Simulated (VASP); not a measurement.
Input of a VASP 6.6.1 run:

INCAR

```
SYSTEM = BaO
  PREC = Accurate
  ENCUT = 600
  EDIFF = 1E-6
  ISMEAR = -1
  SIGMA = 0.02
  LREAL = .False.
  LASPH = .True.
  NELM = 120
  ALGO = Normal
  ISIF = 2
  LWAVE = .False.
  LCHARG = .True.
  LELF = .True.
  LVHAR = .True.
  NBANDS = 15
  GGA_COMPAT = .False.
```

File KPOINTS:

```
Automatic mesh
0
Gamma
  8 8 8
  0 0 0
```

POSCAR

```
BaO
1.0
    0.0000000000      2.7861883605      2.7861883605
    2.7861883605      0.0000000000      2.7861883605
    2.7861883605      2.7861883605      0.0000000000
Ba O
1 1
Direct
    0.0000000000      0.0000000000      0.0000000000
    0.5000000000      0.5000000000      0.5000000000
```

Potentials or basis: VASP PAW LDA potentials, release 64 (Ba_sv, O).

Launch:

```bash
$ cat potpaw_LDA.64/Ba_sv/POTCAR potpaw_LDA.64/O/POTCAR > POTCAR
$ mpirun -np 1 vasp_std > vasp.out
```

Problem. What does it give for the band gap on the k mesh?

Solution. 1.89 eV, direct.

Problem. Predict the pressure.

Solution. -3.9 GPa.

Caveat: spin-orbit coupling is left out, which moves the levels of the heavy elements. A k mesh can miss the band edges.

Timing: the LDA single point behind this (2 atoms in its input) took 34 s of wall time on one MPI rank of Intel Xeon 8259CL. The host was shared with other jobs, which can slow a run.
